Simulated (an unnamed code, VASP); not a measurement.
# W: VASP beside the unnamed code

```xyz
1
Lattice="-1.5918 1.5918 1.5918 1.5918 -1.5918 1.5918 1.5918 1.5918 -1.5918" Properties=species:S:1:pos:R:3 pbc="T T T"
W     0.0000    0.0000    0.0000
```

Alike in both runs: functional PBE; k mesh 18 × 18 × 18; occupations gaussian, width 0.1 eV; no spin polarisation.

The unnamed code relaxed the structure, and its values are those at the end. VASP's run is a single point on that final structure, the one shown.

|  | VASP | unnamed code |
| --- | --- | --- |
| version | VASP 6.6.1 | unnamed code |
| potentials or method | VASP PAW PBE potentials, release 64 (W_sv) | scalar-relativistic, plane waves, PAW |
| plane-wave cutoff (eV) | 520 | 420 |
| valence electrons in the cell | 14 | 14 |

|  | VASP | unnamed code | unnamed code less VASP |
| --- | --- | --- | --- |
| gap on the k mesh at the Fermi level (eV) | none | none | - |
| pressure (GPa) | 0.5 | 0.0 | -0.48 |

A gap of «none» marks a metal or a gap that the smearing closes. The functional is the same, so the differences come from potentials, cutoffs and numerics.

Neither program's run includes spin-orbit coupling.

Time and hardware:

|  | VASP | unnamed code |
| --- | --- | --- |
| wall time | not given | 5.7 s |
| run on | 1 core | 2 threads |
| processor | Intel Xeon 6975P-C (Granite Rapids) | Arm Neoverse V1 |
| launch command | `mpirun -np 1 vasp_std > vasp.out` | `dft run input.yaml --threads 2 --pin off --max-ram 5632MiB --backend cpu --events-out ev --progress --plain --runs-dir out` |

Each run was timed once on a host shared with other jobs, which can slow it. The unnamed code's time covers its whole relaxation, of 5 steps. The unnamed code was a development build. These times show the scale of the cost.
